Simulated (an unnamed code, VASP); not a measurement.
## Two plane-wave programs on MoS2

```xyz
6
Lattice="3.0759 0.0000 0.0000 -1.5380 2.6638 0.0000 0.0000 0.0000 12.2742" Properties=species:S:1:pos:R:3 pbc="T T T"
Mo    0.0000    1.7759    3.0686
Mo    1.5380    0.8879    9.2057
S     0.0000    1.7759    7.6132
S     1.5380    0.8879    1.4761
S     0.0000    1.7759   10.7981
S     1.5380    0.8879    4.6610
```

Change from the starting cell: volume scaled by 0.94, ions relaxed.

Alike in both runs: functional PBE; k mesh 16 × 16 × 4; occupations fermi-dirac, width 0.02 eV; collinear spin.

The unnamed code relaxed the structure, and its values are those at the end. VASP's run is a single point on that final structure, the one shown.

```csv
,VASP,unnamed code
version,VASP 6.6.1,unnamed code
potentials or method,"VASP PAW PBE potentials, release 64 (Mo_sv, S)","plane-wave PAW, scalar-relativistic"
plane-wave cutoff (eV),500,420
valence electrons in the cell,52,52
```

|  | VASP | unnamed code | unnamed code less VASP |
| --- | --- | --- | --- |
| gap on the k mesh at the Fermi level (eV) | 0.91 | 0.89 | -0.016 |
| pressure (GPa) | 8.9 | 9.0 | +0.15 |
| rms of the force components (eV/Å) | 0.006 | 0.001 | -0.0047 |
| net moment per atom (μB) | 0.00 | 0.00 | 0.000 |

The unnamed code's warnings: seeded moment not kept, stress scf threshold loose.

How long it took:

- unnamed code: 33 s of wall time on 1 thread of an AMD EPYC 9R45 (Zen 5), started by `dft run input.yaml --threads 1 --pin off --max-ram 3072MiB --backend cpu --events-out ev --progress --plain --runs-dir out`.

Each time is that of a single run on a host shared with other jobs, which can slow it. The unnamed code's time covers its whole relaxation, of 4 steps. The unnamed code was a development build. These times show the scale of the cost.
